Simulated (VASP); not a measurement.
Set up this calculation in VASP 6.6.1, as the native input.

```yaml
Task: band structure
Functional: PBE
Potentials_or_basis: VASP PAW PBE potentials, release 64 (Cs_sv, Sn_d, Br)
Cutoff: 480 eV
k_mesh: 6 × 6 × 6
Occupations: gaussian, width 0.03 eV
Spin: no spin polarisation
Tolerance_level: standard
Purpose: bands
Route: KPOINTS_OPT
Further_INCAR_settings: ALGO = Normal; EDIFF = 1e-07; NBANDS = 47
```

The structure of CsSnBr3 lies in POSCAR:

```
CsSnBr3
1.0
    5.8390056100      0.0000000000      0.0000000000
    0.0000000000      5.8390056100      0.0000000000
    0.0000000000      0.0000000000      5.8390056100
Cs Sn Br
1 1 3
Direct
    0.0000000000      0.0000000000      0.0000000000
    0.5000000000      0.5000000000      0.5000000000
    0.0000000000      0.5000000000      0.5000000000
    0.5000000000      0.5000000000      0.0000000000
    0.5000000000      0.0000000000      0.5000000000
```

The input as run:

INCAR

```
ALGO = Normal
EDIFF = 1E-7
EFERMI = MIDGAP
ENCUT = 480
GGA = PE
GGA_COMPAT = F
ISMEAR = 0
LASPH = T
LCHARG = F
LREAL = F
LWAVE = F
NBANDS = 47
NELM = 120
PREC = Accurate
SIGMA = 0.03
```

KPOINTS

```
Automatic mesh
0
Gamma
  6 6 6
  0 0 0
```

KPOINTS_OPT

```
path GXMGRX,MR
32
line-mode
reciprocal
 0.0000000000  0.0000000000  0.0000000000  G
 0.0000000000  0.5000000000  0.0000000000  X

 0.0000000000  0.5000000000  0.0000000000  X
 0.5000000000  0.5000000000  0.0000000000  M

 0.5000000000  0.5000000000  0.0000000000  M
 0.0000000000  0.0000000000  0.0000000000  G

 0.0000000000  0.0000000000  0.0000000000  G
 0.5000000000  0.5000000000  0.5000000000  R

 0.5000000000  0.5000000000  0.5000000000  R
 0.0000000000  0.5000000000  0.0000000000  X

 0.5000000000  0.5000000000  0.0000000000  M
 0.5000000000  0.5000000000  0.5000000000  R
```

Potentials or basis: VASP PAW PBE potentials, release 64 (Cs_sv, Sn_d, Br).

Launch:

```sh
$ cat potpaw_PBE.64/Cs_sv/POTCAR potpaw_PBE.64/Sn_d/POTCAR potpaw_PBE.64/Br/POTCAR > POTCAR
$ mpirun -np 1 vasp_std > vasp.out
```

It gave:

* Pressure: 0.6 GPa
* Band gap on the k mesh: 0.50 eV
* Band gap along the path: 0.50 eV

Caveat: semilocal functionals underestimate gaps, and a narrow one can read as zero; spin-orbit coupling is left out, which moves the levels of the heavy elements.

Wall time 12 min on 1 thread of AMD EPYC 7R13 Processor (Zen 3) (shared host), peak memory 0.39 GiB.
